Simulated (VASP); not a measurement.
**Bi: relaxation of cell and atoms with PBE**

The system is Bi.

```xyz
2
Lattice="3.4739 0.0000 0.0000 -1.7369 3.0084 0.0000 0.0000 0.0000 5.4982" Properties=species:S:1:pos:R:3 pbc="T T T"
Bi    0.0000    2.0056    1.3746
Bi    1.7369    1.0028    4.1237
```

This isn't the form of Bi at room conditions, which is rhombohedral.

* Program: VASP 6.6.1
* Task: relaxation of cell and atoms
* Functional: PBE
* Potentials or basis: VASP PAW PBE potentials, release 64 (Bi_d)
* Cutoff: 600 eV
* k mesh: 13 × 13 × 7
* Occupations: fermi-dirac, width 0.08 eV
* Spin: no spin polarisation
* Target pressure: 6.3 GPa
* Dipole correction: no
* Further INCAR settings: ALGO = Normal; EDIFF = 1e-06; IBRION = 2; EDIFFG = -0.005; NSW = 32; ISIF = 3

The pressure after relaxing is 6.3 GPa and the band gap on the k mesh is zero (bands 15 and 16 overlap by 6.53 eV).

Final structure:
```xyz
2
Lattice="3.4739 0.0000 0.0000 -1.7369 3.0084 0.0000 0.0000 0.0000 5.4982" Properties=species:S:1:pos:R:3 pbc="T T T"
Bi    0.0000    2.0056    1.3746
Bi    1.7369    1.0028    4.1237
```

Levels at points of the mesh, in eV from the Fermi level:
| k point | band 13 | band 14 | band 15 | band 16 | band 17 | band 18 |
| --- | --- | --- | --- | --- | --- | --- |
| (0.00, 0.00, 0.00) | -5.78 | 3.31 | 3.31 | 5.17 | 5.17 | 6.04 |

Wall time 30 s on 1 thread of Intel(R) Xeon(R) 6975P-C (Granite Rapids) (shared host), peak memory 0.24 GiB.

Caveat: the cell is relaxed towards a set pressure, so the run minimises the enthalpy, not the energy; spin-orbit coupling is left out, which moves the levels of the heavy elements.
